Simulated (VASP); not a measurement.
A run of VASP 6.6.1:

POSCAR

```
ZnSe
1.0
    0.0000000000      2.8324246769      2.8324246769
    2.8324246769      0.0000000000      2.8324246769
    2.8324246769      2.8324246769      0.0000000000
Zn Se
1 1
Direct
    0.0000000000      0.0000000000      0.0000000000
    0.2500000000      0.2500000000      0.2500000000
```

File INCAR.step1:

```
PREC     = Accurate       # precision mode
ENCUT    = 550            # plane-wave cutoff, eV
ISMEAR   = 0              # smearing method
SIGMA    = 0.01           # smearing width, eV
LREAL    = F              # projectors in reciprocal space
LASPH    = T              # aspherical terms in the spheres
NELM     = 120            # most SCF steps
NBANDS   = 16             # bands
GGA      = PE             # functional
ALGO     = Normal         # electronic algorithm
EDIFF    = 1E-5           # SCF threshold, eV
LWAVE    = T              # write WAVECAR
LCHARG   = F              # write CHGCAR
GGA_COMPAT= F
```

The input INCAR.step2:

```
PREC     = Accurate       # precision mode
ENCUT    = 550            # plane-wave cutoff, eV
EDIFF    = 1E-6           # SCF threshold, eV
ISMEAR   = 0              # smearing method
SIGMA    = 0.01           # smearing width, eV
LREAL    = F              # projectors in reciprocal space
LASPH    = T              # aspherical terms in the spheres
NELM     = 120            # most SCF steps
ALGO     = Normal         # electronic algorithm
ISIF     = 2              # what is computed and relaxed
LWAVE    = F              # write WAVECAR
LCHARG   = T              # write CHGCAR
METAGGA  = R2SCAN         # meta-GGA
LMIXTAU  = T            
LELF     = T              # ELF
LVHAR    = T            
NBANDS   = 16             # bands
ISTART   = 1            
GGA_COMPAT= F
```

File KPOINTS:

```
Automatic mesh
0
Gamma
  6 6 6
```

Potentials or basis: VASP PAW PBE potentials, release 64 (Zn, Se).

Command:

```bash
$ cat potpaw_PBE.64/Zn/POTCAR potpaw_PBE.64/Se/POTCAR > POTCAR
$ cp INCAR.step1 INCAR
$ mpirun -np 1 vasp_std > vasp.out
$ cp INCAR.step2 INCAR
$ mpirun -np 1 vasp_std > vasp.out
```

Hardware: 1 thread of Intel Xeon 8481C, on a shared host.

Estimate the wall time of this run.

Wall time 64 s on 1 thread of Intel Xeon 8481C, with other jobs on the host, peak memory 0.19 GiB. Counts: k points 16.
